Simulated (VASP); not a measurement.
**BeCdO2: relaxation of cell and atoms with PBE**

BeCdO2:

```
Be Cd O
1.0
     2.86293    0.00000    0.00000
     0.00000    2.86293    0.00000
     0.00000    0.00000    6.11318
Be Cd O
1 1 2
Direct
  0.00000 0.00000 0.50000
  0.00000 0.00000 0.00000
  0.50000 0.50000 0.21500
  0.50000 0.50000 0.78500
```

The cell was generated, and may not be a known phase.

* Program: VASP 6.6.1
* Task: relaxation of cell and atoms
* Functional: PBE
* Potentials or basis: VASP PAW PBE potentials, release 64 (Be, Cd, O)
* Cutoff: 600 eV
* k mesh: 5 × 5 × 3
* Occupations: gaussian, width 0.15 eV
* Spin: no spin polarisation
* Dipole correction: no
* Further INCAR settings: ALGO = Normal; EDIFF = 1e-07; IBRION = 2; EDIFFG = -0.08; NSW = 36; ISIF = 3

The relaxed volume is 9.88 Å³/atom and the relaxed cell is a = 2.677 Å, b = 2.677 Å, c = 5.515 Å, α = 90.00°, β = 90.00°, γ = 90.00°. The space group after relaxing (to 0.1 Å) is P4/mmm (No. 123). The energy gained by relaxing is 553.1 meV/atom. The ionic steps are 9, the pressure after relaxing is -0.2 GPa and the largest force after relaxing is 0.032 eV/Å. The band gap on the k mesh is zero (bands 13 and 14 overlap by 0.16 eV).

Forces in eV/Å, atoms in the order of the input:
```
Be   0.000  0.000  0.000
Cd   0.000  0.000  0.000
O    0.000  0.000  0.032
O    0.000  0.000 -0.032
```

Stress tensor (GPa, compression positive):
```
-0.26  0.00  0.00
 0.00 -0.26  0.00
 0.00  0.00 -0.05
```

Step by step:
```csv
step,energy change (eV),largest force (eV/Å),pressure (GPa),volume (Å³)
1,0.0000,2.8397,-9.93,50.11
2,-1.2325,2.7561,-6.30,44.60
3,-1.5211,0.8923,10.27,38.37
4,-1.6457,2.0822,1.66,40.72
5,-1.6531,1.8328,3.64,40.06
6,-2.0381,1.2591,3.56,38.78
7,-2.0575,0.6802,2.89,39.01
8,-2.1618,0.3600,-1.17,39.79
9,-2.2126,0.0323,-0.19,39.53
```

Final structure:
```yaml
crystal:
  lattice:
    - [2.67718, 0.00000, 0.00000]
    - [0.00000, 2.67718, 0.00000]
    - [0.00000, 0.00000, 5.51491]
  atoms:
    - { symbol: Be, position: [0.00000, 0.00000, 0.50000] }
    - { symbol: Cd, position: [0.00000, 0.00000, 0.00000] }
    - { symbol: O, position: [0.50000, 0.50000, 0.28714] }
    - { symbol: O, position: [0.50000, 0.50000, 0.71286] }
```

Levels at points of the mesh, in eV from the Fermi level:
| k point | band 10 | band 11 | band 12 | band 13 | band 14 | band 15 | band 16 | band 17 |
| --- | --- | --- | --- | --- | --- | --- | --- | --- |
| (0.00, 0.00, 0.00) | -1.47 | -1.44 | -0.66 | -0.32 | -0.32 | 4.02 | 6.21 | 11.49 |

It took 70 s on 1 thread of Intel(R) Xeon(R) Processor (Emerald Rapids), with other jobs on the host, peak memory 0.19 GiB.

Caveat: the k points lie up to 0.47 Å⁻¹ apart in the final cell; the volume moved by over 15 % at a fixed basis, so the end points are rough; semilocal functionals underestimate gaps, and a narrow one can read as zero; the relaxation stopped at a loose force limit of 0.08 eV/Å, so its end isn't a converged minimum.
